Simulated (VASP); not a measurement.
Wanted: the native input for a VASP 6.6.1 run.

| Property | Result |
| --- | --- |
| Task | single point |
| Functional | PBE |
| Potentials or basis | VASP PAW PBE potentials, release 64 (Te, Mo_sv) |
| Cutoff | 520 eV |
| k mesh | 9 × 9 × 2 |
| Occupations | gaussian, width 0.05 eV |
| Spin | no spin polarisation |
| Dipole correction | no |
| Further INCAR settings | ALGO = Normal; EDIFF = 1e-06; NBANDS = 35 |

The structure of Te2Mo lies in POSCAR:

```
Te2Mo
1.0
   -1.7785332447     -3.0805099428      0.0000000000
    1.7785332447     -3.0805099428      0.0000000000
   -0.1778533245     -0.3080509943     15.2047171722
Te Mo
4 2
Direct
    0.6535572324      0.6666666667      0.1310943429
    0.2702238990      0.3333333333      0.6310943429
    0.6297761010      0.6666666667      0.3689056571
    0.2464427676      0.3333333333      0.8689056571
    0.5916666667      0.6666666667      0.7500000000
    0.3083333333      0.3333333333      0.2500000000
```

This cell differs from its parent crystal: the part above a cut slid along it.

These files were run (other wordings do the same):

INCAR

```
PREC = Accurate
ENCUT = 520
EDIFF = 1E-6
ISMEAR = 0
SIGMA = 0.05
LREAL = F
LASPH = T
NELM = 100
ALGO = Normal
ISIF = 2
LWAVE = F
LCHARG = F
GGA = PE
NBANDS = 35
```

KPOINTS

```
regular mesh
0
Gamma
  9 9 2
```

Potentials or basis: VASP PAW PBE potentials, release 64 (Te, Mo_sv).

The run is started by

```console
$ cat potpaw_PBE.64/Te/POTCAR potpaw_PBE.64/Mo_sv/POTCAR > POTCAR
$ mpirun -np 1 vasp_std > vasp.out
```

Results of the run:

```
Pressure               : 0.0 GPa
Largest force          : 0.012 eV/Å
Band gap on the k mesh : 1.03 eV
```

Caveat: the cell differs from its parent crystal (the part above a cut slid along it); spin-orbit coupling is left out, which moves the levels of the heavy elements.

It took 10 min on 1 thread of AMD EPYC 7R43 64-Core Processor (Zen 3) (shared host), peak memory 0.53 GiB.
